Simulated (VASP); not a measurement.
Ga11As12 (a cell with a defect), 23 atoms in the cell. The cell holds a defect, 23 atoms: a = 12.186 Å, b = 8.124 Å, c = 8.124 Å, α = 60.00°, β = 60.00°, γ = 60.00°.  This cell differs from its parent crystal: atoms taken out.

* Program: VASP 6.6.1
* Task: single point
* Functional: PBE
* Potentials or basis: VASP PAW PBE potentials, release 64 (As, Ga_d)
* Cutoff: 520 eV
* k mesh: 2 × 2 × 2
* Occupations: gaussian, width 0.05 eV
* Spin: no spin polarisation
* Dipole correction: no
* Further INCAR settings: LREAL = Auto; ALGO = Fast; EDIFF = 1e-06; NBANDS = 118

Potentials or basis: VASP PAW PBE potentials, release 64 (As, Ga_d).

Run with:

```console
$ cat potpaw_PBE.64/As/POTCAR potpaw_PBE.64/Ga_d/POTCAR > POTCAR
$ mpirun -np 1 vasp_std > vasp.out
```

Hardware: 1 thread of Oxide Virtual Turin-like Processor, on a shared host.

**Question.** How long does it take, and how much memory?

**Answer.** Wall time 21 min on 1 thread of Oxide Virtual Turin-like Processor (shared host), peak memory 0.85 GiB. Counts: scf iterations 17, k points 8.
